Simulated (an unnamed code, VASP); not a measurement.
## Two plane-wave programs on Tl

```
Tl
1.0
     3.45600    0.00000    0.00000
    -1.72800    2.99298    0.00000
     0.00000    0.00000    5.66312
Tl
2
Direct
  0.33333 0.66667 0.25000
  0.66667 0.33333 0.75000
```

Change from the starting cell: strain +0.000 along x and y, +0.025 along z, atoms carried along.

Alike in both runs: task single point; functional PBE; k mesh 18 × 18 × 10; occupations gaussian, width 0.15 eV; no spin polarisation.

|  | VASP | unnamed code |
| --- | --- | --- |
| version | VASP 6.6.1 | unnamed code |
| potentials or method | VASP PAW PBE potentials, release 64 (Tl_d) | scalar-relativistic, plane waves, PAW |
| plane-wave cutoff (eV) | 520 | 420 |
| valence electrons in the cell | 26 | 26 |

|  | VASP | unnamed code | unnamed code less VASP |
| --- | --- | --- | --- |
| gap on the k mesh at the Fermi level (eV) | none | none | - |
| pressure (GPa) | 2.1 | 2.2 | +0.06 |
| traceless stress, the component that is largest in VASP (GPa) | -0.72 | -0.71 | +0.005 |

A gap of «none» marks a metal or a gap that the smearing closes. The functional is the same, so the differences come from potentials, cutoffs and numerics.

Neither program's run includes spin-orbit coupling.

How long it took:

|  | VASP | unnamed code |
| --- | --- | --- |
| wall time | not given | 12 s |
| run on | 1 core | 1 thread |
| processor | Intel Xeon 6975P-C (Granite Rapids) | Intel Xeon Platinum 8259CL (Skylake/Cascade Lake) |
| launch command | `mpirun -np 1 vasp_std > vasp.out` | `dft run input.yaml --threads 1 --pin off --max-ram 2560MiB --backend cpu --events-out ev --progress --plain --runs-dir out` |

Each time is that of a single run on a shared host, so it is rough. A time includes anything else that the run computed. The unnamed code was a development build. These times show the scale of the cost.
